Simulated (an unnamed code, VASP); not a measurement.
One calculation of ZnSb2C, two programs

Contents of INCAR:

```
PREC     = Accurate       # precision mode
ENCUT    = 520            # plane-wave cutoff, eV
EDIFF    = 1E-6           # SCF threshold, eV
ISMEAR   = -1             # smearing method
SIGMA    = 0.02           # smearing width, eV
LREAL    = False          # projectors in reciprocal space
LASPH    = True           # aspherical terms in the spheres
NELM     = 100            # most SCF steps
ALGO     = Normal         # electronic algorithm
ISIF     = 2              # what is computed and relaxed
LWAVE    = False          # write WAVECAR
LCHARG   = False          # write CHGCAR
GGA      = PE             # functional
NBANDS   = 21             # bands
```

The input KPOINTS:

```
regular mesh
0
Gamma
  6 6 4
```

File POSCAR:

```
ZnSb2C
1.0
    3.8930571189      0.0000000000      0.0000000000
   -1.9465285594      3.3714863633      0.0000000000
    0.0000000000      0.0000000000      6.6959902964
Zn C Sb
1 1 2
Direct
    0.3333333333      0.6666666667      0.0095565450
    0.6666666667      0.3333333333      0.5078208581
    0.3333333333      0.6666666667      0.3981606298
    0.6666666667      0.3333333333      0.8344619671
```

Input for the unnamed code:

```yaml
crystal:
  lattice:
    - [3.8930571189, 0.0, 0.0]
    - [-1.9465285594, 3.3714863633, 0.0]
    - [0.0, 0.0, 6.6959902964]
  atoms:
    - { symbol: Zn, position: [0.3333333333, 0.6666666667, 0.009556545] }
    - { symbol: C, position: [0.6666666667, 0.3333333333, 0.5078208581] }
    - { symbol: Sb, position: [0.3333333333, 0.6666666667, 0.3981606298] }
    - { symbol: Sb, position: [0.6666666667, 0.3333333333, 0.8344619671] }
kpoints:
  mp_grid: { grid: [6, 6, 4] }
hamiltonian:
  xc: pbe
scf:
  occupations: { method: fermi_dirac, width: 0.02 }
  n_extra_bands: 5
output:
  forces: true
  stress: true
  eigenvalues: true
  write_density: true
  write_potential: true
  elf: true
  volumetric_format: npy
```

Alike in both runs: task single point; functional PBE; k mesh 6 × 6 × 4; occupations fermi-dirac, width 0.02 eV; no spin polarisation.

|  | VASP | unnamed code |
| --- | --- | --- |
| version | VASP 6.6.1 | unnamed code |
| potentials or method | VASP PAW PBE potentials, release 64 (Zn, C, Sb) | plane waves, PAW |
| plane-wave cutoff (eV) | 520 | 420 |
| valence electrons in the cell | 26 | 46 |

```csv
,VASP,unnamed code,unnamed code less VASP
pressure (GPa),1.8,1.7,-0.13
"traceless stress, the component that is largest in VASP (GPa)",0.74,0.61,-0.133
rms of the force components (eV/Å),0.083,0.078,-0.0052
```

Atom by atom the forces differ by 0.019 eV/Å (rms over components). VASP's potentials hold 26 valence electrons a cell and the unnamed code's 46, so a difference there can come from the potentials and not from the codes.

Neither program's run includes spin-orbit coupling.

Cost of the runs:

|  | unnamed code | VASP |
| --- | --- | --- |
| wall time | 3.8 s | not given |
| run on | 4 threads | 1 core |
| processor | Arm Neoverse N1 | Intel Xeon Platinum 8559C (Emerald Rapids) |
| launch command | `dft run input.yaml --threads 4 --pin off --max-ram 3686MiB --backend cpu --events-out ev --progress --plain --runs-dir out` | `mpirun -np 1 vasp_std > vasp.out` |

Each time is that of a single run on a shared host, so it is rough. A run may also have computed things that aren't shown. The unnamed code was a development build. These times show the scale of the cost.
